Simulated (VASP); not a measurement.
Set up this calculation in VASP 6.6.1, as the native input.

```
Task                   : single point
Functional             : r2SCAN
Potentials or basis    : VASP PAW PBE potentials, release 64 (Al, Si)
Cutoff                 : 440 eV
k mesh                 : 13 × 13 × 1
Occupations            : fermi-dirac, width 0.05 eV
Spin                   : no spin polarisation
Dipole correction      : yes
Further INCAR settings : ALGO = Normal; EDIFF = 1e-06; NBANDS = 16
```

The system is Al4Si, a slab with vacuum.

```
CELL_PARAMETERS angstrom
2.82292 0.00000 0.00000
-1.41146 2.44472 0.00000
0.00000 0.00000 25.21960
ATOMIC_POSITIONS crystal
Al 0.83333 0.16667 0.31475
Al 0.16667 0.83333 0.40783
Al 0.83333 0.16667 0.59217
Al 0.16667 0.83333 0.68525
Si 0.50000 0.50000 0.50000
```

The input as run:

POSCAR

```
Al4Si
1.0
    2.8229229902      0.0000000000      0.0000000000
   -1.4114614951      2.4447230225      0.0000000000
    0.0000000000      0.0000000000     25.2196000000
Al Si
4 1
Direct
    0.8333333333      0.1666666667      0.3147476242
    0.1666666667      0.8333333333      0.4078308987
    0.8333333333      0.1666666667      0.5921690516
    0.1666666667      0.8333333333      0.6852524134
    0.5000000000      0.5000000000      0.5000000121
```

INCAR.step1

```
ALGO     = Normal         # electronic algorithm
DIPOL    = 0.5 0.5 0.500
EDIFF    = 1E-5           # SCF threshold, eV
ENCUT    = 440            # plane-wave cutoff, eV
GGA      = PE             # functional
GGA_COMPAT= F            
IDIPOL   = 3            
ISMEAR   = -1             # smearing method
LASPH    = T              # aspherical terms in the spheres
LCHARG   = F              # write CHGCAR
LDIPOL   = T            
LREAL    = F              # projectors in reciprocal space
LWAVE    = T              # write WAVECAR
NBANDS   = 16             # bands
NELM     = 120            # most SCF steps
NELMDL   = -8           
PREC     = Accurate       # precision mode
SIGMA    = 0.05           # smearing width, eV
```

INCAR.step2

```
ALGO     = Normal         # electronic algorithm
DIPOL    = 0.5 0.5 0.500
EDIFF    = 1E-6           # SCF threshold, eV
ENCUT    = 440            # plane-wave cutoff, eV
GGA_COMPAT= F            
IDIPOL   = 3            
ISIF     = 2              # what is computed and relaxed
ISMEAR   = -1             # smearing method
ISTART   = 1            
LASPH    = T              # aspherical terms in the spheres
LCHARG   = F              # write CHGCAR
LDIPOL   = T            
LMIXTAU  = T            
LREAL    = F              # projectors in reciprocal space
LWAVE    = F              # write WAVECAR
METAGGA  = R2SCAN         # meta-GGA
NBANDS   = 16             # bands
NELM     = 120            # most SCF steps
PREC     = Accurate       # precision mode
SIGMA    = 0.05           # smearing width, eV
```

KPOINTS

```
k-points
0
Gamma
  13 13 1
```

Potentials or basis: VASP PAW PBE potentials, release 64 (Al, Si).

Run with:

```sh
$ cat potpaw_PBE.64/Al/POTCAR potpaw_PBE.64/Si/POTCAR > POTCAR
$ cp INCAR.step1 INCAR
$ mpirun -np 1 vasp_std > vasp.out
$ cp INCAR.step2 INCAR
$ mpirun -np 1 vasp_std > vasp.out
```

Results of the run:

| Quantity | Value |
| --- | --- |
| Largest force | 0.161 eV/Å |
| Band gap on the k mesh | zero (bands 8 and 9 overlap by 3.03 eV) |

Caveat: the PAW data sets were made with another functional, which shifts forces and pressure a little.

Wall time 3.9 min on 1 thread of Intel Xeon 8481C (shared host), peak memory 0.29 GiB.
